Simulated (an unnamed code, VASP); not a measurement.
## One calculation of AlRu, two programs

```
Ru Al
1.0
     3.00000    0.00000    0.00000
     0.00000    3.00000    0.00000
     0.00000    0.00000    3.00000
Ru Al
1 1
Cartesian
  0.0346 0.0346 0.0346
  1.5000 1.5000 1.5000
```

Alike in both runs: task single point; functional HSE06; k mesh 4 × 4 × 4; occupations fermi-dirac, width 0.1 eV; no spin polarisation.

```csv
,VASP,unnamed code
version,VASP 6.6.1,unnamed-code development build
potentials or method,"VASP PAW PBE potentials, release 64 (Ru_pv, Al), cutoff 520 eV","plane waves, PAW datasets (generated soft set 1)"
valence electrons in the cell,17,19
```

|  | VASP | unnamed code | unnamed code less VASP |
| --- | --- | --- | --- |
| rms of the force components (eV/Å) | 0.244 | 0.242 | -0.0015 |

Atom by atom the forces differ by 0.002 eV/Å (rms over components). VASP's potentials hold 17 valence electrons a cell and the unnamed code's 19, so a difference there can come from the potentials and not from the codes. The unnamed code's warnings: filled band counts differ across k points, stress exchange threshold loose, stress scf threshold loose.

The k mesh is coarse, so the values compare programs but aren't converged.

The command was `mpirun -np 1 vasp_std > vasp.out`.
